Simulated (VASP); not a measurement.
Write the native input for VASP 6.6.1 that does the following.

```yaml
Task: single point
Functional: LDA
Potentials_or_basis: VASP PAW LDA potentials, release 64 (Hf_pv)
Cutoff: 500 eV
k_mesh: 18 × 18 × 18
Occupations: gaussian, width 0.1 eV
Spin: no spin polarisation
Dipole_correction: no
Further_INCAR_settings: ALGO = Normal; EDIFF = 1e-06; NBANDS = 11
```

The structure of Hf lies in POSCAR:

```
Hf
1.0
   -1.6130958421      1.6130958421      1.6130958421
    1.6130958421     -1.6130958421      1.6130958421
    1.6130958421      1.6130958421     -1.6130958421
Hf
1
Direct
    0.0000000000      0.0000000000      0.0000000000
```

This isn't the form of Hf at room conditions, which is hcp.

These files were run (other wordings do the same):

INCAR

```
PREC = Accurate
ENCUT = 500
EDIFF = 1E-6
ISMEAR = 0
SIGMA = 0.1
LREAL = F
LASPH = T
NELM = 120
ALGO = Normal
ISIF = 2
LWAVE = F
LCHARG = T
LELF = T
LVHAR = T
NBANDS = 11
GGA_COMPAT = F
```

KPOINTS

```
regular mesh
0
Gamma
  18 18 18
```

Potentials or basis: VASP PAW LDA potentials, release 64 (Hf_pv).

The run is started by

```bash
$ cat potpaw_LDA.64/Hf_pv/POTCAR > POTCAR
$ mpirun -np 1 vasp_std > vasp.out
```

Results of the run:

```json
{
  "Pressure": "30.4 GPa",
  "Band gap on the k mesh": "zero (bands 5 and 6 overlap by 2.62 eV)"
}
```

Caveat: the cell stands under pressure; spin-orbit coupling is left out, which moves the levels of the heavy elements.

Wall time 18 s on 1 thread of Intel Xeon 8481C (shared host), peak memory 0.14 GiB.
